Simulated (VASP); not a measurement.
# WS2 (P6_3/mmc) in VASP: further runs

The runs below take WS2 through single point, relaxation of cell and atoms, with PBE.

Program: VASP 6.6.1. These are calculated values, not measurements. Logs are shortened: lines on timing, memory, paths and dates and some standing lists are left out, and cuts for length are marked.

**1. The cell of the first run**

Symmetry: P6_3/mmc, No. 194, hexagonal system. Conventional cell: a = 3.188 Å, b = 3.188 Å, c = 14.856 Å, α = 90.00°, β = 90.00°, γ = 120.00°. Within 3.2 Å of W (site symmetry -6m2) lie 6 S at 2.42 Å and 6 W at 3.19 Å. S (site symmetry 3m) has 3 W at 2.42 Å and 7 S at 3.14 to 3.19 Å within 3.2 Å.

**2. Single point, PBE**

INCAR reads:

```
SYSTEM = WS2
  ALGO = Normal
  EDIFF = 1E-6
  ENCUT = 520
  GGA = PE
  ISIF = 2
  ISMEAR = 0
  LASPH = .True.
  LCHARG = .False.
  LREAL = .False.
  LWAVE = .False.
  NBANDS = 35
  NELM = 100
  PREC = Accurate
  SIGMA = 0.01
```

KPOINTS reads:

```
k-points
0
Gamma
  12 12 2
  0 0 0
```

POSCAR reads:

```
WS2
1.0
    3.1877212961      0.0000000000      0.0000000000
   -1.5938606480      2.7606476226      0.0000000000
    0.0000000000      0.0000000000     14.8563299668
W S
2 4
Direct
    0.3333333333      0.6666666667      0.2500000000
    0.6666666667      0.3333333333      0.7500000000
    0.3333333333      0.6666666667      0.6442469363
    0.6666666667      0.3333333333      0.1442469363
    0.3333333333      0.6666666667      0.8557530637
    0.6666666667      0.3333333333      0.3557530637
```

Potentials or basis: VASP PAW PBE potentials, release 64 (W_sv, S).

Run with:

```
$ cat potpaw_PBE.64/W_sv/POTCAR potpaw_PBE.64/S/POTCAR > POTCAR
$ mpirun -np 1 vasp_std > vasp.out
```

OUTCAR:

```text
SYSTEM = WS2
   EDIFF = 1E-6
   ENCUT = 520
   GGA = PE
   ISIF = 2
   ISMEAR = 0
   LASPH = .True.
   LREAL = .False.
   NELM = 100
   PREC = Accurate

 ion  position               nearest neighbor table
   1  0.333  0.667  0.250-   4 2.42   6 2.42   4 2.42   6 2.42   4 2.42   6 2.42
   2  0.667  0.333  0.750-   3 2.42   5 2.42   3 2.42   5 2.42   3 2.42   5 2.42
   3  0.333  0.667  0.644-   2 2.42   2 2.42   2 2.42
   4  0.667  0.333  0.144-   1 2.42   1 2.42   1 2.42
   5  0.333  0.667  0.856-   2 2.42   2 2.42   2 2.42
   6  0.667  0.333  0.356-   1 2.42   1 2.42   1 2.42

  LATTYP: Found a hexagonal cell.
 ALAT       =     3.1877212961
 C/A-ratio  =     4.6604858414

  Lattice vectors:

 A1 = (   3.1877212961,   0.0000000000,   0.0000000000)
 A2 = (  -1.5938606480,   2.7606476226,   0.0000000000)
 A3 = (   0.0000000000,   0.0000000000,  14.8563299668)

Analysis of symmetry for initial positions (statically):
=====================================================================
 Subroutine PRICEL returns:
 Original cell was already a primitive cell.

 Routine SETGRP: Setting up the symmetry group for a
 hexagonal supercell.

 Subroutine GETGRP returns: Found 24 space group operations
 (whereof 12 operations were pure point group operations)
 out of a pool of 24 trial point group operations.

The static configuration has the point symmetry D_3d.
 The point group associated with its full space group is D_6h.

Analysis of symmetry for dynamics (positions and initial velocities):
=====================================================================
 Subroutine PRICEL returns:
 Original cell was already a primitive cell.

 Routine SETGRP: Setting up the symmetry group for a
 hexagonal supercell.

 Subroutine GETGRP returns: Found 24 space group operations
 (whereof 12 operations were pure point group operations)
 out of a pool of 24 trial point group operations.

The dynamic configuration has the point symmetry D_3d.
 The point group associated with its full space group is D_6h.

 Subroutine INISYM returns: Found 24 space group operations
 (whereof 12 operations are pure point group operations),
 and found     1 'primitive' translations

----------------------------------------------------------------------------------------

                                     Primitive cell

  volume of cell :     130.7383

  direct lattice vectors                    reciprocal lattice vectors
     3.187721296  0.000000000  0.000000000     0.313703711  0.181116922  0.000000000
    -1.593860648  2.760647623  0.000000000     0.000000000  0.362233844  0.000000000
     0.000000000  0.000000000 14.856329967     0.000000000  0.000000000  0.067311375

  length of vectors
     3.187721296  3.187721296 14.856329967     0.362233844  0.362233844  0.067311375

  position of ions in fractional coordinates (direct lattice)
     0.333333333  0.666666667  0.250000000
     0.666666667  0.333333333  0.750000000
     0.333333333  0.666666667  0.644246936
     0.666666667  0.333333333  0.144246936
     0.333333333  0.666666667  0.855753064
     0.666666667  0.333333333  0.355753064

  ion indices of the primitive-cell ions
   primitive index   ion index
                 1           1
                 2           2
                 3           3
                 4           4
                 5           5
                 6           6

----------------------------------------------------------------------------------------

 KPOINTS: k-points

Automatic generation of k-mesh.
 Grid dimensions read from file:
 generate k-points for:   12   12    2

 Generating k-lattice:

  Cartesian coordinates                     Fractional coordinates (reciprocal lattice)
     0.026141976  0.015093077  0.000000000     0.083333333  0.000000000  0.000000000
     0.000000000  0.030186154  0.000000000     0.000000000  0.083333333  0.000000000
     0.000000000  0.000000000  0.033655688     0.000000000  0.000000000  0.500000000

  Length of vectors
     0.030186154  0.030186154  0.033655688

  Shift w.r.t. Gamma in fractional coordinates (k-lattice)
     0.000000000  0.000000000  0.000000000

 Subroutine IBZKPT returns following result:
 ===========================================

 Found     38 irreducible k-points:

 Following reciprocal coordinates:
            Coordinates               Weight
  0.000000  0.000000  0.000000      1.000000
  0.083333 -0.000000  0.000000      6.000000
  0.166667 -0.000000  0.000000      6.000000
  0.250000 -0.000000  0.000000      6.000000
  0.333333 -0.000000  0.000000      6.000000
  0.416667 -0.000000  0.000000      6.000000
[... 16 lines left out ...]
  0.250000 -0.000000  0.500000      6.000000
  0.333333 -0.000000  0.500000      6.000000
 [... further k-points ...]
   k-points           NKPTS =     38   k-points in BZ     NKDIM =     38   number of bands    NBANDS=     35
   number of dos      NEDOS =    301   number of ions     NIONS =      6
   total plane-waves  NPLWV =  64512
   dimension x,y,z NGX =    24 NGY =   24 NGZ =  112
   dimension x,y,z NGXF=    48 NGYF=   48 NGZF=  224
   ions per type =               2   4
   NGX,Y,Z   is equivalent  to a cutoff of  12.52, 12.52, 12.53 a.u.
   NGXF,Y,Z  is equivalent  to a cutoff of  25.03, 25.03, 25.07 a.u.
 SYSTEM =  WS2
   PREC   = accura    normal or accurate (medium, high low for compatibility)
   ISTART =      0    job   : 0-new  1-cont  2-samecut
   ICHARG =      2    charge: 1-file 2-atom 10-const
   ISPIN  =      1    spin polarized calculation?
   LNONCOLLINEAR =      F non collinear calculations
   LSORBIT =      F    spin-orbit coupling
   LASPH  =      T    aspherical Exc in radial PAW
   ENCUT  =  520.0 eV  38.22 Ry    6.18 a.u.   5.93  5.93 27.62*2*pi/ulx,y,z
   NELM   =    100;   NELMIN=  2; NELMDL= -5     # of ELM steps
   EDIFF  = 0.1E-05   stopping-criterion for ELM
   LREAL  =      F    real-space projection
   EDIFFG = 0.1E-04   stopping-criterion for IOM
   NSW    =      0    number of steps for IOM
   IBRION =     -1    ionic relax: 0-MD 1-quasi-New 2-CG
   NFREE  =      0    steps in history (QN), initial steepest desc. (CG)
   ISIF   =      2    stress and relaxation
   ISYM   =      2    0-nonsym 1-usesym 2-fastsym
   POTIM  = 0.5000    time-step for ionic-motion
   TEBEG  =    0.0;   TEEND  =   0.0 temperature during run
   PSTRESS=    0.0 pullay stress
   NELECT =      52.0000    total number of electrons
   NUPDOWN=      -1.0000    fix difference up-down
   EMIN   =  10.00;   EMAX   =-10.00  energy-range for DOS
   EFERMI =   0.00;   METHOD = LEGACY
   ISMEAR =     0;   SIGMA  =   0.01  broadening in eV -4-tet -1-fermi 0-gaus
   EFERMI_NEDOS =   21; number of points for ismear=-14 and -15
   IALGO  =     38    algorithm
   IMIX   =      4    mixing-type and parameters
     AMIX     =   0.40;   BMIX     =  1.00
     AMIX_MAG =   1.60;   BMIX_MAG =  1.00
  volume/ion in A,a.u.               =      21.79       147.04
  Fermi-wavevector in a.u.,A,eV,Ry     =   1.203950  2.275135 19.721574  1.449495
  Thomas-Fermi vector in A             =   2.339689
   LORBIT       =      0    0 simple, 1 ext, 2 COOP (PROOUT), +10 PAW based schemes
   GGA     = PE    functional components
   LHFCALC =     F    Hartree Fock is set to
   AEXX    =    0.0000 exact exchange contribution
   IVDW    =     0    specifies the selected vdW correction
   LEPSILON=     F    determine dielectric tensor
   LRPA    =     F    only Hartree local field effects (RPA)
 non-spin polarized calculation
 Gauss-broadening in eV      SIGMA  =   0.01
  energy-cutoff  :      520.00
  volume of cell :      130.74
 maximum number of plane-waves:      3558
 NGX is ok and might be reduce to    24
   NGX = 11   NGY = 11   NGZ = 55

 number of electron      52.0000001 magnetization

 Free energy of the ion-electron system (eV)
  ---------------------------------------------------
  ext. energy  EPLUGINS =         0.00000000
  ---------------------------------------------------
  free energy    TOTEN  =       -47.36392611 eV

  energy without entropy =      -47.36392611  energy(sigma->0) =      -47.36392611

 E-fermi :   4.7628     XC(G=0):  -9.5014

 val. band max:        4.6913941798   @ k =   0.0000   0.0000   0.0000
 cond. band min:       6.3319927745   @ k =   0.3333   0.3333   0.0000
 fundamental gap:      1.6405985947
 Fermi energy:         4.7628144284

 k-point     1 :       0.0000    0.0000    0.0000
  band No.  band energies     occupation
      1     -69.5227      2.00000
      2     -69.5227      2.00000
      3     -33.7508      2.00000
      4     -33.7508      2.00000
      5     -33.6068      2.00000
      6     -33.6068      2.00000
[... 27 lines left out ...]
     34       7.5437      0.00000
     35       9.5554      0.00000

 k-point     2 :       0.0833   -0.0000    0.0000
  band No.  band energies     occupation
      1     -69.5216      2.00000
      2     -69.5216      2.00000
      3     -33.7468      2.00000
      4     -33.7468      2.00000
      5     -33.6291      2.00000
      6     -33.6290      2.00000
[... 27 lines left out ...]
     34       7.6031      0.00000
     35      10.0368      0.00000

 k-point     3 :       0.1667   -0.0000    0.0000
  band No.  band energies     occupation
      1     -69.5187      2.00000
      2     -69.5186      2.00000
      3     -33.7359      2.00000
      4     -33.7359      2.00000
      5     -33.6894      2.00000
      6     -33.6894      2.00000
[... 27 lines left out ...]
     34       8.0928      0.00000
     35      10.8319      0.00000
[... 723 lines left out ...]
 k-point    23 :       0.2500   -0.0000    0.5000
  band No.  band energies     occupation
      1     -69.5146      2.00000
      2     -69.5146      2.00000
      3     -33.7709      2.00000
      4     -33.7709      2.00000
      5     -33.7210      2.00000
      6     -33.7210      2.00000
[... 27 lines left out ...]
     34       8.5918      0.00000
     35      11.4042      0.00000

 k-point    24 :       0.3333   -0.0000    0.5000
  band No.  band energies     occupation
      1     -69.5105      2.00000
      2     -69.5105      2.00000
      3     -33.8512      2.00000
      4     -33.8512      2.00000
      5     -33.7061      2.00000
      6     -33.7061      2.00000
[... 27 lines left out ...]
     34       8.9574      0.00000
     35      11.1648      0.00000

 [... further k-points ...]
[... 5 lines left out ...]
  --------------------------------------------------------------------------------------
  -------------------------------------------------------------------------------------
  Total       -0.0260946     -0.0260946     -0.0320450     -0.0000000      0.0000000      0.0000000
  in kB       -0.3197858     -0.3197858     -0.3927068     -0.0000000      0.0000000      0.0000000
  external PRESSURE =      -0.3440928 kB  Pullay stress =       0.0000000 kB

 VOLUME and BASIS-vectors are now :
 -----------------------------------------------------------------------------
  energy-cutoff  :      520.00
  volume of cell :      130.74
      direct lattice vectors                 reciprocal lattice vectors
     3.187721296  0.000000000  0.000000000     0.313703711  0.181116922  0.000000000
    -1.593860648  2.760647623  0.000000000     0.000000000  0.362233844  0.000000000
     0.000000000  0.000000000 14.856329967     0.000000000  0.000000000  0.067311375

 POSITION                                       TOTAL-FORCE (eV/Angst)
 -----------------------------------------------------------------------------------
     -0.00000      1.84043      3.71408        -0.000000     -0.000000     -0.000000
      1.59386      0.92022     11.14225         0.000000      0.000000     -0.000000
     -0.00000      1.84043      9.57115        -0.000000      0.000000     -0.002749
      1.59386      0.92022      2.14298         0.000000     -0.000000     -0.002749
     -0.00000      1.84043     12.71335        -0.000000      0.000000      0.002749
      1.59386      0.92022      5.28518         0.000000     -0.000000      0.002749
 -----------------------------------------------------------------------------------
    total drift:                               -0.000000      0.000000     -0.000000

  FREE ENERGIE OF THE ION-ELECTRON SYSTEM (eV)
  ---------------------------------------------------
  free  energy   TOTEN  =       -47.3639261086 eV

  energy  without entropy=      -47.3639261086  energy(sigma->0) =      -47.36392611
```

Run time: 63 s. Hardware: 1 thread of Intel Xeon 6975P-C (Granite Rapids), shared host; peak memory 0.32 GiB.

Results:

```
Free energy            : -47.3639 eV
Pressure               : 0.0 GPa
Band gap on the k mesh : 1.64 eV, indirect (least direct gap 1.80 eV)
```

Forces on the atoms (eV/Å):
```
W    0.000  0.000  0.000
W    0.000  0.000  0.000
S    0.000  0.000 -0.003
S    0.000  0.000 -0.003
S    0.000  0.000  0.003
S    0.000  0.000  0.003
```

Levels at points of the mesh, in eV from the valence-band top:
| k point | band 23 | band 24 | band 25 | band 26 | band 27 | band 28 | band 29 | band 30 |
| --- | --- | --- | --- | --- | --- | --- | --- | --- |
| (0.00, 0.00, 0.00) | -1.79 | -1.79 | -0.41 | 0.00 | 2.70 | 2.70 | 2.70 | 2.70 |
| (0.50, 0.00, 0.00) | -1.46 | -1.44 | -1.11 | -1.09 | 2.66 | 2.66 | 3.08 | 3.14 |
| (0.00, 0.00, 0.50) | -1.79 | -1.79 | -0.18 | -0.18 | 2.70 | 2.70 | 2.70 | 2.70 |
| (0.50, 0.00, 0.50) | -1.45 | -1.45 | -1.10 | -1.10 | 2.66 | 2.66 | 3.11 | 3.11 |

Caveat: spin-orbit coupling is left out, which moves the levels of the heavy elements; this functional lacks dispersion, which binds the layers, so the pressure and a relaxed spacing across them are unreliable. A k mesh can miss the band edges.

**3. Relaxation of cell and atoms, PBE**

INCAR reads:

```
SYSTEM = WS2
PREC = Accurate ; ENCUT = 600
EDIFF = 1E-7 ; ISMEAR = 0
SIGMA = 0.01 ; LREAL = .FALSE.
LASPH = .TRUE. ; NELM = 60
ALGO = Normal ; ISIF = 3
LWAVE = .FALSE. ; LCHARG = .FALSE.
GGA = PE ; IBRION = 2
NSW = 80 ; EDIFFG = -0.001
```

KPOINTS reads:

```
Automatic mesh
0
G
  12 12 2
  0 0 0
```

POSCAR is that of step 2.

Potentials or basis: VASP PAW PBE potentials, release 64 (W_sv, S).

Run with:

```
$ cat potpaw_PBE.64/W_sv/POTCAR potpaw_PBE.64/S/POTCAR > POTCAR
$ mpirun -np 1 vasp_std > vasp.out
```

It took 21 min on 1 thread of Intel Xeon 6975P-C (Granite Rapids), shared host; peak memory 0.4 GiB.

It converged, with:

| Quantity | Value |
| --- | --- |
| Free energy | -47.3657 eV |
| Relaxed volume | 21.61 Å³/atom |
| Relaxed cell | a = 3.188 Å, b = 3.188 Å, c = 14.733 Å, α = 90.00°, β = 90.00°, γ = 120.00° |
| Space group after relaxing (to 0.05 Å) | P6_3/mmc (No. 194) |
| Energy gained by relaxing | 0.0 meV/atom |
| Ionic steps | 27 |
| Pressure after relaxing | 0.0 GPa |
| Band gap on the k mesh | 1.63 eV, indirect (least direct gap 1.80 eV) |

Final structure:
```yaml
crystal:
  lattice:
    - [3.18785, 0.00000, 0.00000]
    - [-1.59393, 2.76076, 0.00000]
    - [0.00000, 0.00000, 14.73300]
  atoms:
    - { symbol: W, position: [0.33333, 0.66667, 0.25000] }
    - { symbol: W, position: [0.66667, 0.33333, 0.75000] }
    - { symbol: S, position: [0.33333, 0.66667, 0.64336] }
    - { symbol: S, position: [0.66667, 0.33333, 0.14336] }
    - { symbol: S, position: [0.33333, 0.66667, 0.85664] }
    - { symbol: S, position: [0.66667, 0.33333, 0.35664] }
```

Levels at points of the mesh, in eV from the valence-band top:
```
           k point  band 22  band 23  band 24  band 25  band 26  band 27  band 28  band 29  band 30  band 31
(0.00, 0.00, 0.00)    -1.80    -1.80    -1.80    -0.44     0.00     2.68     2.68     2.68     2.68     2.83
(0.50, 0.00, 0.00)    -2.32    -1.47    -1.46    -1.12    -1.10     2.65     2.65     3.06     3.12     3.72
(0.00, 0.00, 0.50)    -1.80    -1.80    -1.80    -0.19    -0.19     2.68     2.68     2.68     2.68     2.83
(0.50, 0.00, 0.50)    -2.33    -1.46    -1.46    -1.11    -1.11     2.65     2.65     3.09     3.09     3.84
```

Caveat: spin-orbit coupling is left out, which moves the levels of the heavy elements; this functional lacks dispersion, which binds the layers, so the pressure and a relaxed spacing across them are unreliable. A k mesh can miss the band edges.
